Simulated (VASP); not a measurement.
# Zn2N (Fm-3m) in VASP: a series of runs

The runs below take Zn2N through single point, relaxation of cell and atoms, with PBE.

All numbers are computed with VASP 6.6.1; they aren't measurements. Logs are shortened: lines on timing, memory, paths and dates and some standing lists are left out, and cuts for length are marked.

**1. The cell of the first run**

The structure is cubic, space group Fm-3m (No. 225). The conventional cell has a = 5.158 Å, b = 5.158 Å, c = 5.158 Å, α = 90.00°, β = 90.00°, γ = 90.00°. Within 3.0 Å of Zn (site symmetry -43m) lie 4 N at 2.23 Å and 6 Zn at 2.58 Å. Within 3.0 Å of N (site symmetry m-3m) lie 8 Zn at 2.23 Å.

The cell was generated, and may not be a known phase.

**2. Single point, PBE**

Contents of INCAR:

```
PREC = Accurate ; ENCUT = 600
EDIFF = 1E-6 ; ISMEAR = 0
SIGMA = 0.1 ; LREAL = False
LASPH = True ; NELM = 120
ALGO = Normal ; ISIF = 2
LWAVE = False ; LCHARG = True
GGA = PE ; LELF = True
LVHAR = True ; NBANDS = 22
GGA_COMPAT = False
```

Contents of KPOINTS:

```
Automatic mesh
0
Gamma
  6 6 6
```

Contents of POSCAR:

```
Zn2N
1.0
    0.0000000000      2.5791918500      2.5791918500
    2.5791918500      0.0000000000      2.5791918500
    2.5791918500      2.5791918500      0.0000000000
Zn N
2 1
Direct
    0.2500000000      0.2500000000      0.2500000000
    0.7500000000      0.7500000000      0.7500000000
    0.0000000000      0.0000000000      0.0000000000
```

Potentials or basis: VASP PAW PBE potentials, release 64 (Zn, N).

On the command line:

```bash
$ cat potpaw_PBE.64/Zn/POTCAR potpaw_PBE.64/N/POTCAR > POTCAR
$ mpirun -np 1 vasp_std > vasp.out
```

OUTCAR:

```text
PREC = Accurate
   ENCUT = 600
   EDIFF = 1E-6
   ISMEAR = 0
   LREAL = False
   LASPH = True
   NELM = 120
   ISIF = 2
   GGA = PE

 ion  position               nearest neighbor table
   1  0.250  0.250  0.250-   3 2.23   3 2.23   3 2.23   3 2.23   2 2.58   2 2.58   2 2.58   2 2.58
                             2 2.58   2 2.58
   2  0.750  0.750  0.750-   3 2.23   3 2.23   3 2.23   3 2.23   1 2.58   1 2.58   1 2.58   1 2.58
                             1 2.58   1 2.58
   3  0.000  0.000  0.000-   2 2.23   2 2.23   2 2.23   1 2.23   2 2.23   1 2.23   1 2.23   1 2.23

  LATTYP: Found a face centered cubic cell.
 ALAT       =     5.1583837000

  Lattice vectors:

 A1 = (   0.0000000000,   2.5791918500,   2.5791918500)
 A2 = (   2.5791918500,   0.0000000000,   2.5791918500)
 A3 = (   2.5791918500,   2.5791918500,   0.0000000000)

Analysis of symmetry for initial positions (statically):
=====================================================================
 Subroutine PRICEL returns:
 Original cell was already a primitive cell.

 Routine SETGRP: Setting up the symmetry group for a
 face centered cubic supercell.

 Subroutine GETGRP returns: Found 48 space group operations
 (whereof 48 operations were pure point group operations)
 out of a pool of 48 trial point group operations.

The static configuration has the point symmetry O_h .

Analysis of symmetry for dynamics (positions and initial velocities):
=====================================================================
 Subroutine PRICEL returns:
 Original cell was already a primitive cell.

 Routine SETGRP: Setting up the symmetry group for a
 face centered cubic supercell.

 Subroutine GETGRP returns: Found 48 space group operations
 (whereof 48 operations were pure point group operations)
 out of a pool of 48 trial point group operations.

The dynamic configuration has the point symmetry O_h .

 Subroutine INISYM returns: Found 48 space group operations
 (whereof 48 operations are pure point group operations),
 and found     1 'primitive' translations

----------------------------------------------------------------------------------------

                                     Primitive cell

  volume of cell :      34.3148

  direct lattice vectors                    reciprocal lattice vectors
[... 77 lines left out ...]
   LASPH  =      T    aspherical Exc in radial PAW
   ENCUT  =  600.0 eV  44.10 Ry    6.64 a.u.   7.29  7.29  7.29*2*pi/ulx,y,z
   NELM   =    120;   NELMIN=  2; NELMDL= -5     # of ELM steps
   EDIFF  = 0.1E-05   stopping-criterion for ELM
   LREAL  =      F    real-space projection
   EDIFFG = 0.1E-04   stopping-criterion for IOM
   NSW    =      0    number of steps for IOM
   IBRION =     -1    ionic relax: 0-MD 1-quasi-New 2-CG
   NFREE  =      0    steps in history (QN), initial steepest desc. (CG)
   ISIF   =      2    stress and relaxation
   ISYM   =      2    0-nonsym 1-usesym 2-fastsym
   POTIM  = 0.5000    time-step for ionic-motion
   TEBEG  =    0.0;   TEEND  =   0.0 temperature during run
   PSTRESS=    0.0 pullay stress
   NELECT =      29.0000    total number of electrons
   NUPDOWN=      -1.0000    fix difference up-down
   EMIN   =  10.00;   EMAX   =-10.00  energy-range for DOS
   EFERMI =   0.00;   METHOD = LEGACY
   ISMEAR =     0;   SIGMA  =   0.10  broadening in eV -4-tet -1-fermi 0-gaus
   EFERMI_NEDOS =   21; number of points for ismear=-14 and -15
   IALGO  =     38    algorithm
   IMIX   =      4    mixing-type and parameters
     AMIX     =   0.40;   BMIX     =  1.00
     AMIX_MAG =   1.60;   BMIX_MAG =  1.00
  volume/ion in A,a.u.               =      11.44        77.19
  Fermi-wavevector in a.u.,A,eV,Ry     =   1.547796  2.924911 32.595122  2.395674
  Thomas-Fermi vector in A             =   2.652839
   LORBIT       =      0    0 simple, 1 ext, 2 COOP (PROOUT), +10 PAW based schemes
   GGA     = PE    functional components
   LHFCALC =     F    Hartree Fock is set to
   AEXX    =    0.0000 exact exchange contribution
   IVDW    =     0    specifies the selected vdW correction
   LEPSILON=     F    determine dielectric tensor
   LRPA    =     F    only Hartree local field effects (RPA)
 non-spin polarized calculation
 Gauss-broadening in eV      SIGMA  =   0.10
  energy-cutoff  :      600.00
  volume of cell :       34.31
 maximum number of plane-waves:      1167
 NGX is ok and might be reduce to    30
   NGX = 15   NGY = 15   NGZ = 15

 number of electron      29.0000027 magnetization

 Free energy of the ion-electron system (eV)
  ---------------------------------------------------
  ext. energy  EPLUGINS =         0.00000000
  ---------------------------------------------------
  free energy    TOTEN  =        -8.74091219 eV

  energy without entropy =       -8.73024188  energy(sigma->0) =       -8.73557703

 E-fermi :   4.9272     XC(G=0): -12.0840

 val. band max:        4.8892479478   @ k =  -0.3333   0.1667   0.0000
 cond. band min:       5.0806426338   @ k =   0.5000   0.3333   0.0000
 fundamental gap:      0.1913946861
 Fermi energy:         4.9272187931

 k-point     1 :       0.0000    0.0000    0.0000
  band No.  band energies     occupation
      1     -11.8526      2.00000
      2      -4.2397      2.00000
      3      -4.2397      2.00000
      4      -4.2397      2.00000
      5      -3.9469      2.00000
      6      -3.9469      2.00000
[... 389 lines left out ...]
     21      18.8445      0.00000
     22      21.0450      0.00000

------------------------ aborting loop because EDIFF is reached ----------------------------------------

  FORCE on cell =-STRESS in cart. coord.  units (eV):
  Direction    XX          YY          ZZ          XY          YZ          ZX
  --------------------------------------------------------------------------------------
  -------------------------------------------------------------------------------------
  Total        3.2460343      3.2460343      3.2460343      0.0000000      0.0000000      0.0000000
  in kB      151.5593553    151.5593553    151.5593553      0.0000000      0.0000000      0.0000000
  external PRESSURE =     151.5593553 kB  Pullay stress =       0.0000000 kB

 VOLUME and BASIS-vectors are now :
 -----------------------------------------------------------------------------
  energy-cutoff  :      600.00
  volume of cell :       34.31
      direct lattice vectors                 reciprocal lattice vectors
     0.000000000  2.579191850  2.579191850    -0.193859173  0.193859173  0.193859173
     2.579191850  0.000000000  2.579191850     0.193859173 -0.193859173  0.193859173
     2.579191850  2.579191850  0.000000000     0.193859173  0.193859173 -0.193859173

 POSITION                                       TOTAL-FORCE (eV/Angst)
 -----------------------------------------------------------------------------------
      1.28960      1.28960      1.28960         0.000000     -0.000000      0.000000
      3.86879      3.86879      3.86879        -0.000000      0.000000     -0.000000
      0.00000      0.00000      0.00000        -0.000000      0.000000      0.000000
 -----------------------------------------------------------------------------------
    total drift:                               -0.000000      0.000000      0.000000

  FREE ENERGIE OF THE ION-ELECTRON SYSTEM (eV)
  ---------------------------------------------------
  free  energy   TOTEN  =        -8.7409121902 eV

  energy  without entropy=       -8.7302418783  energy(sigma->0) =       -8.73557703
```

stdout:

```text
POSCAR found type information on POSCAR ZnN
 POSCAR found :  2 types and       3 ions
 scaLAPACK will be used
 LDA part: xc-table for (Slater+PW92), standard interpolation
 POSCAR, INCAR and KPOINTS ok, starting setup
 FFT: planning ... GRIDC
 FFT: planning ... GRID_SOFT
 FFT: planning ... GRID
 WAVECAR not read
 entering main loop
```

Wall time 24 s (1 thread of Intel Xeon Platinum 8259CL at 2.50GHz (Skylake/Cascade Lake), shared host); peak memory 0.17 GiB.

Results:

- Free energy: -8.7409 eV
- Pressure: 15.2 GPa
- Band gap on the k mesh: zero (an odd number of electrons rules out a gap without spin polarisation)

Levels at points of the mesh, in eV from the Fermi level:
```tsv
k point	band 12	band 13	band 14	band 15	band 16	band 17	band 18	band 19
(0.00, 0.00, 0.00)	-4.08	-2.11	-2.11	-2.11	4.01	4.01	4.01	9.17
(0.50, 0.00, 0.00)	-7.57	-2.89	-2.89	-1.49	3.35	4.95	4.95	8.15
(0.50, 0.50, 0.00)	-5.94	-4.95	-4.95	-0.53	1.36	4.42	6.77	6.77
```

Caveat: the cell stands under pressure.

**3. Single point, PBE**

This run uses another cell than the first one, of 12.68 Å³/atom.

Contents of INCAR:

```
PREC = Accurate
ENCUT = 600
EDIFF = 1E-6
ISMEAR = 0
SIGMA = 0.1
LREAL = F
LASPH = T
NELM = 120
ALGO = Normal
ISIF = 2
LWAVE = F
LCHARG = F
GGA = PE
NBANDS = 22
GGA_COMPAT = F
```

KPOINTS is that of step 2.

Contents of POSCAR:

```
Zn2N
1.0
    0.0000000000      2.6695149834      2.6695149834
    2.6695149834      0.0000000000      2.6695149834
    2.6695149834      2.6695149834      0.0000000000
Zn N
2 1
Direct
    0.2500000000      0.2500000000      0.2500000000
    0.7500000000      0.7500000000      0.7500000000
    0.0000000000      0.0000000000      0.0000000000
```

Potentials or basis: VASP PAW PBE potentials, release 64 (Zn, N).

On the command line:

```bash
$ cat potpaw_PBE.64/Zn/POTCAR potpaw_PBE.64/N/POTCAR > POTCAR
$ mpirun -np 1 vasp_std > vasp.out
```

OUTCAR:

```text
PREC = Accurate
   ENCUT = 600
   EDIFF = 1E-6
   ISMEAR = 0
   LREAL = F
   LASPH = T
   NELM = 120
   ISIF = 2
   GGA = PE

 ion  position               nearest neighbor table
   1  0.250  0.250  0.250-   3 2.31   3 2.31   3 2.31   3 2.31   2 2.67   2 2.67   2 2.67   2 2.67
                             2 2.67   2 2.67
   2  0.750  0.750  0.750-   3 2.31   3 2.31   3 2.31   3 2.31   1 2.67   1 2.67   1 2.67   1 2.67
                             1 2.67   1 2.67
   3  0.000  0.000  0.000-   1 2.31   2 2.31   2 2.31   2 2.31   2 2.31   1 2.31   1 2.31   1 2.31

[... 585 lines left out ...]
  FORCE on cell =-STRESS in cart. coord.  units (eV):
  Direction    XX          YY          ZZ          XY          YZ          ZX
  --------------------------------------------------------------------------------------
  -------------------------------------------------------------------------------------
  Total        0.1755500      0.1755500      0.1755500      0.0000000      0.0000000     -0.0000000
  in kB        7.3923788      7.3923788      7.3923788      0.0000000      0.0000000     -0.0000000
  external PRESSURE =       7.3923788 kB  Pullay stress =       0.0000000 kB

 VOLUME and BASIS-vectors are now :
 -----------------------------------------------------------------------------
  energy-cutoff  :      600.00
  volume of cell :       38.05
      direct lattice vectors                 reciprocal lattice vectors
     0.000000000  2.669514983  2.669514983    -0.187299941  0.187299941  0.187299941
     2.669514983  0.000000000  2.669514983     0.187299941 -0.187299941  0.187299941
     2.669514983  2.669514983  0.000000000     0.187299941  0.187299941 -0.187299941

 POSITION                                       TOTAL-FORCE (eV/Angst)
 -----------------------------------------------------------------------------------
      1.33476      1.33476      1.33476        -0.000000     -0.000000      0.000000
      4.00427      4.00427      4.00427         0.000000      0.000000     -0.000000
      0.00000      0.00000      0.00000         0.000000      0.000000      0.000000
 -----------------------------------------------------------------------------------
    total drift:                               -0.000000      0.000000      0.000000

  FREE ENERGIE OF THE ION-ELECTRON SYSTEM (eV)
  ---------------------------------------------------
  free  energy   TOTEN  =        -8.9115939591 eV

  energy  without entropy=       -8.9011633875  energy(sigma->0) =       -8.90637867
```

It took 30 s on 1 thread of Intel Xeon Platinum 8259CL at 2.50GHz (Skylake/Cascade Lake), shared host; peak memory 0.17 GiB.

What came out:

```
Free energy            : -8.9116 eV
Pressure               : 0.7 GPa
Band gap on the k mesh : zero (an odd number of electrons rules out a gap without spin polarisation)
```

**4. Relaxation of cell and atoms, PBE**

Contents of INCAR:

```
ALGO = Normal
EDIFF = 1E-7
EDIFFG = -0.04
ENCUT = 600
GGA = PE
GGA_COMPAT = F
IBRION = 2
ISIF = 3
ISMEAR = 0
LASPH = T
LCHARG = F
LREAL = F
LWAVE = F
NELM = 120
NELMIN = 4
NSW = 90
PREC = Accurate
SIGMA = 0.1
```

Contents of KPOINTS:

```
k-points
0
Gamma
  6 6 6
```

Contents of POSCAR:

```
Zn2N
1.0
    0.0000000000      2.5791918500      2.5791918500
    2.5791918500      0.0000000000      2.5791918500
    2.5791918500      2.5791918500      0.0000000000
Zn N
2 1
Direct
    0.2500000000      0.2500000000      0.2500000000
    0.7500000000      0.7500000000      0.7500000000
    0.0000000000      0.0000000000      0.0000000000
```

On the command line:

```bash
$ cat potpaw_PBE.64/Zn/POTCAR potpaw_PBE.64/N/POTCAR > POTCAR
$ mpirun -np 1 vasp_std > vasp.out
```

Wall time 68 s (1 thread of Intel Xeon Platinum 8259CL at 2.50GHz (Skylake/Cascade Lake), shared host); peak memory 0.17 GiB.

The run converged. Its results:

```yaml
Free_energy: -8.9086 eV
Relaxed_volume: 12.76 Å³/atom
Relaxed_cell: a = 3.783 Å, b = 3.783 Å, c = 3.783 Å, α = 60.00°, β = 60.00°, γ = 60.00°
Space_group_after_relaxing_to_0.1_Å: Fm-3m (No. 225)
Energy_gained_by_relaxing: 55.9 meV/atom
Ionic_steps: 3
Pressure_after_relaxing: 0.1 GPa
Band_gap_on_the_k_mesh: zero (an odd number of electrons rules out a gap without spin polarisation)
```

Step by step:
| step | energy change (eV) | largest force (eV/Å) | pressure (GPa) | volume (Å³) |
| --- | --- | --- | --- | --- |
| 1 | 0.0000 | 0.0000 | 15.05 | 34.31 |
| 2 | -0.1464 | 0.0000 | -4.00 | 39.93 |
| 3 | -0.1677 | 0.0000 | 0.10 | 38.27 |

Final structure:
```cif
data_structure
_symmetry_space_group_name_H-M 'P 1'
_symmetry_Int_Tables_number 1
_cell_length_a 3.7825
_cell_length_b 3.7825
_cell_length_c 3.7825
_cell_angle_alpha 60.000
_cell_angle_beta 60.000
_cell_angle_gamma 60.000
_cell_volume 38.27
loop_
_atom_site_label
_atom_site_type_symbol
_atom_site_fract_x
_atom_site_fract_y
_atom_site_fract_z
_atom_site_occupancy
Zn1 Zn 0.25000 0.25000 0.25000 1
Zn2 Zn 0.75000 0.75000 0.75000 1
N1 N 0.00000 0.00000 0.00000 1
```

Levels at points of the mesh, in eV from the Fermi level:
```tsv
k point	band 11	band 12	band 13	band 14	band 15	band 16	band 17	band 18
(0.00, 0.00, 0.00)	-6.87	-4.03	-1.77	-1.77	-1.77	4.07	4.07	4.07
(0.50, 0.00, 0.00)	-7.18	-7.17	-2.48	-2.48	-1.54	3.29	4.97	4.97
(0.50, 0.50, 0.00)	-6.89	-5.56	-4.22	-4.22	-0.23	1.15	4.04	6.44
```

**5. Single point, PBE, collinear spin, ferromagnetic start**

Contents of INCAR:

```
SYSTEM = Zn2N
PREC = Accurate
ENCUT = 600
EDIFF = 1E-6
ISMEAR = 0
SIGMA = 0.1
LREAL = .FALSE.
LASPH = .TRUE.
NELM = 200
ALGO = Normal
ISIF = 2
LWAVE = .FALSE.
LCHARG = .FALSE.
ISPIN = 2
MAGMOM = 0 0 1
LORBIT = 11
GGA = PE
NBANDS = 26
GGA_COMPAT = .FALSE.
```

Contents of KPOINTS:

```
regular mesh
0
G
  6 6 6
  0 0 0
```

POSCAR is that of step 4.

On the command line:

```bash
$ cat potpaw_PBE.64/Zn/POTCAR potpaw_PBE.64/N/POTCAR > POTCAR
$ mpirun -np 1 vasp_std > vasp.out
```

Run time: 56 s. Hardware: 1 thread of Intel Xeon Platinum 8259CL at 2.50GHz (Skylake/Cascade Lake), shared host; peak memory 0.19 GiB.

The run converged. Its results:

| Property | Result |
| --- | --- |
| Free energy | -8.7409 eV |
| Pressure | 15.1 GPa |
| Net moment | 0.00 μB per cell |
| Valence electrons inside the program's atomic spheres | Zn 10.84; N 3.58 |

Levels at points of the mesh, in eV from the Fermi level:
Spin up:
| k point | band 12 | band 13 | band 14 | band 15 | band 16 | band 17 | band 18 | band 19 |
| --- | --- | --- | --- | --- | --- | --- | --- | --- |
| (0.00, 0.00, 0.00) | -4.08 | -2.11 | -2.11 | -2.11 | 4.01 | 4.01 | 4.01 | 9.16 |
| (0.50, 0.00, 0.00) | -7.57 | -2.89 | -2.89 | -1.49 | 3.35 | 4.95 | 4.95 | 8.15 |
| (0.50, 0.50, 0.00) | -5.94 | -4.95 | -4.95 | -0.53 | 1.36 | 4.42 | 6.77 | 6.77 |
Spin down:
```
           k point  band 13  band 14  band 15  band 16  band 17  band 18
(0.00, 0.00, 0.00)    -2.11    -2.11    -2.11     4.01     4.01     4.01
(0.50, 0.00, 0.00)    -2.89    -2.89    -1.49     3.35     4.95     4.95
(0.50, 0.50, 0.00)    -4.95    -4.95    -0.53     1.36     4.42     6.77
```

Caveat: the cell stands under pressure.

**6. Overview**

```tsv
task	spin	cell	gap on the mesh (eV)	pressure (GPa)
single point	off	a = 3.648 Å, angles 60.0°, 3 atoms	none	15.2
single point	off	a = 3.775 Å, angles 60.0°, 3 atoms	none	0.7
relaxation of cell and atoms	off	relaxed from a = 3.648 Å, angles 60.0°, 3 atoms	none	0.1
single point	collinear, ferromagnetic start	a = 3.648 Å, angles 60.0°, 3 atoms	none	15.1
```

Alike in all rows: level PBE; potentials or basis VASP PAW PBE potentials, release 64 (Zn, N); k mesh 6 × 6 × 6; cutoff (eV) 600; smearing gaussian 0.1 eV.

Caveats: the cell stands under pressure (at least some runs).

Absolute energies hang on the potentials; compare differences alone.

The gap in the log of VASP goes by the Fermi energy; the results here count the filled bands.